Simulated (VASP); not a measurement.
## CuAu: single point with PBEsol

Crystal: CuAu.

```
CELL_PARAMETERS angstrom
2.80000 0.00000 0.00000
0.00000 2.80000 0.01050
0.00000 0.01376 3.67000
ATOMIC_POSITIONS crystal
Cu 0.50000 0.50000 0.50000
Au 0.00000 0.00000 0.00000
```

This cell differs from its parent crystal: strain +0.0075 x Voigt [0, 0, 0, 1, 0, 0].

```json
{
 "Program": "VASP 6.6.1",
 "Task": "single point",
 "Functional": "PBEsol",
 "Potentials or basis": "VASP PAW PBE potentials, release 64 (Cu, Au)",
 "Cutoff": "520 eV",
 "k mesh": "18 × 18 × 14",
 "Occupations": "gaussian, width 0.15 eV",
 "Spin": "no spin polarisation",
 "Dipole correction": "no",
 "Further INCAR settings": "ALGO = Fast; EDIFF = 1e-06; NBANDS = 18"
}
```

| Quantity | Value |
| --- | --- |
| Pressure | -1.7 GPa |
| Band gap on the k mesh | zero (bands 11 and 12 overlap by 7.35 eV) |

Stress tensor (GPa, compression positive):
```
-1.51  0.00  0.00
 0.00 -1.52 -0.44
 0.00 -0.44 -2.16
```

Levels at points of the mesh, in eV from the Fermi level:
| k point | band 7 | band 8 | band 9 | band 10 | band 11 | band 12 | band 13 | band 14 | band 15 | band 16 |
| --- | --- | --- | --- | --- | --- | --- | --- | --- | --- | --- |
| (0.00, 0.00, 0.00) | -2.87 | -2.16 | -1.70 | -1.48 | -1.48 | 2.03 | 8.11 | 10.01 | 10.02 | 16.80 |
| (0.50, 0.00, 0.00) | -3.09 | -3.01 | -2.44 | -2.23 | -0.88 | -0.13 | 9.42 | 9.52 | 11.39 | 11.43 |
| (0.00, 0.50, 0.00) | -3.09 | -3.01 | -2.44 | -2.23 | -0.88 | -0.13 | 9.35 | 9.59 | 11.29 | 11.53 |
| (0.50, 0.50, 0.00) | -1.65 | -1.64 | -1.38 | -1.38 | 0.58 | 0.58 | 5.19 | 6.93 | 10.06 | 11.60 |
| (0.00, 0.00, 0.50) | -3.25 | -2.74 | -2.39 | -2.36 | -2.36 | -2.00 | 14.36 | 14.62 | 14.63 | 15.18 |
| (0.50, 0.00, 0.50) | -1.85 | -1.74 | -1.61 | -1.55 | -1.15 | -1.14 | 2.70 | 4.44 | 15.85 | 16.29 |
| (0.00, 0.50, 0.50) | -1.85 | -1.74 | -1.61 | -1.55 | -1.19 | -1.10 | 2.70 | 4.44 | 15.87 | 16.27 |
| (0.50, 0.50, 0.50) | -3.19 | -2.17 | -1.65 | -1.63 | 5.35 | 5.48 | 5.51 | 6.21 | 6.90 | 7.04 |

Wall time 3.9 min on 1 thread of Intel(R) Xeon(R) 6975P-C (Granite Rapids) (shared host), peak memory 0.74 GiB.

Caveat: the cell differs from its parent crystal (strain +0.0075 x Voigt [0, 0, 0, 1, 0, 0]); the PAW data sets were made with another functional, which shifts forces and pressure a little; spin-orbit coupling is left out, which moves the levels of the heavy elements.
